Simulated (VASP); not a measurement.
Input of a VASP 6.6.1 run:

Contents of INCAR:

```
ALGO     = Normal         # electronic algorithm
EDIFF    = 1E-6           # SCF threshold, eV
ENCUT    = 600            # plane-wave cutoff, eV
GGA      = PE             # functional
GGA_COMPAT= False        
ISIF     = 2              # what is computed and relaxed
ISMEAR   = 0              # smearing method
LASPH    = True           # aspherical terms in the spheres
LCHARG   = False          # write CHGCAR
LREAL    = False          # projectors in reciprocal space
LWAVE    = False          # write WAVECAR
NBANDS   = 20             # bands
NELM     = 120            # most SCF steps
PREC     = Accurate       # precision mode
SIGMA    = 0.01           # smearing width, eV
```

File KPOINTS:

```
k-points
0
Gamma
  10 10 10
```

POSCAR

```
ZnF2
1.0
    0.0000000000      2.4926535285      2.4926535285
    2.4926535285      0.0000000000      2.4926535285
    2.4926535285      2.4926535285      0.0000000000
Zn F
1 2
Direct
    0.0000000000      0.0000000000      0.0000000000
    0.2500000000      0.2500000000      0.2500000000
    0.7500000000      0.7500000000      0.7500000000
```

Potentials or basis: VASP PAW PBE potentials, release 64 (Zn, F).

Launch:

```console
$ cat potpaw_PBE.64/Zn/POTCAR potpaw_PBE.64/F/POTCAR > POTCAR
$ mpirun -np 1 vasp_std > vasp.out
```

Question: Predict the band gap on the k mesh.

Answer: 3.52 eV, indirect (least direct gap 4.19 eV).

Question: Predict the pressure.

Answer: 7.5 GPa.

A k mesh can miss the band edges. A hybrid or GW would open this gap; PBE tends to underestimate it.

The PBE single point behind this (3 atoms in its input) needed 62 s (wall time) on one MPI rank of Intel Xeon 8259CL. The host was shared with other jobs, which can slow a run.
